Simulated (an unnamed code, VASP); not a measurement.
Fe: VASP beside the unnamed code

File INCAR:

```
PREC = Accurate ; ENCUT = 520
EDIFF = 1E-6 ; ISMEAR = -1
SIGMA = 0.1 ; LREAL = False
LASPH = True ; NELM = 150
ALGO = Normal ; ISIF = 2
LWAVE = False ; LCHARG = False
ISPIN = 2 ; MAGMOM = 2.5 2.5 2.5 2.5 2.5 2.5 2.5
LORBIT = 11 ; LMAXMIX = 4
LDIPOL = True ; IDIPOL = 3
DIPOL = 0.5 0.5 0.500 ; GGA = PE
NBANDS = 41
```

Contents of KPOINTS:

```
Automatic mesh
0
Gamma
  11 11 1
```

Contents of POSCAR:

```
Fe
1.0
    4.0041382862      0.0000000000      0.0000000000
   -2.0020691431      3.4676854761      0.0000000000
    0.0000000000      0.0000000000     13.7487000000
Fe
7
Direct
    0.0000000000      0.0000000000      0.3273035728
    0.3333333333      0.6666666667      0.3856349492
    0.6666666667      0.3333333333      0.4333509308
    0.0000000000      0.0000000000      0.5000000251
    0.3333333333      0.6666666667      0.5666490719
    0.6666666667      0.3333333333      0.6143650207
    0.0000000000      0.0000000000      0.6726964272
```

Input for the unnamed code:

```yaml
crystal:
  lattice:
    - [4.0041382862, 0.0, 0.0]
    - [-2.0020691431, 3.4676854761, 0.0]
    - [0.0, 0.0, 13.7487]
  atoms:
    - { symbol: Fe, position: [0.0, 0.0, 0.3273035728], spin: 2.5 }
    - { symbol: Fe, position: [0.3333333333, 0.6666666667, 0.3856349492], spin: 2.5 }
    - { symbol: Fe, position: [0.6666666667, 0.3333333333, 0.4333509308], spin: 2.5 }
    - { symbol: Fe, position: [0.0, 0.0, 0.5000000251], spin: 2.5 }
    - { symbol: Fe, position: [0.3333333333, 0.6666666667, 0.5666490719], spin: 2.5 }
    - { symbol: Fe, position: [0.6666666667, 0.3333333333, 0.6143650207], spin: 2.5 }
    - { symbol: Fe, position: [0.0, 0.0, 0.6726964272], spin: 2.5 }
magnetization:
  spin_polarized: true
kpoints:
  mp_grid: { grid: [11, 11, 1] }
scf:
  occupations: { method: fermi_dirac, width: 0.1 }
hamiltonian:
  xc: pbe
  pseudopotentials: { kind: all_electron, lapw: { basis_error: 0.001 } }
output:
  forces: true
  stress: true
  eigenvalues: true
efield:
  axis: 3
  amplitude: 0
  dipole_correction: true
```

Alike in both runs: task single point; functional PBE; k mesh 11 × 11 × 1; occupations fermi-dirac, width 0.1 eV; collinear spin.

```csv
,VASP,unnamed code
version,VASP 6.6.1,unnamed code
potentials or method,"VASP PAW PBE potentials, release 64 (Fe), cutoff 520 eV","all-electron LAPW, scalar-relativistic"
```

|  | VASP | unnamed code | unnamed code less VASP |
| --- | --- | --- | --- |
| rms of the force components (eV/Å) | 0.006 | 0.005 | -0.0013 |
| net moment per atom (μB) | 2.59 | 2.57 | -0.024 |
| size of the moment on the site where the two differ most (μB) | 2.47 | 2.50 | +0.026 |

Site moments also hang on the region over which each program counts them. Atom by atom the forces differ by 0.002 eV/Å (rms over components). The unnamed code ran all-electron here, and VASP with PAW potentials. The unnamed code's warnings: vacuum density over bound.

Cost of the runs:

|  | VASP | unnamed code |
| --- | --- | --- |
| wall time | not given | 105 s |
| run on | 1 core | 4 threads |
| processor | Intel Xeon 6975P-C (Granite Rapids) | Intel Xeon Platinum 8488C (Sapphire Rapids) |
| launch command | `mpirun -np 1 vasp_std > vasp.out` | `dft run input.yaml --threads 4 --pin off --max-ram 12288MiB --backend cpu --events-out ev --progress --plain --runs-dir out` |

Each time is that of a single run on a host shared with other jobs, which can slow it. A run may also have computed things that aren't shown. The unnamed code was a development build. These times show the scale of the cost.
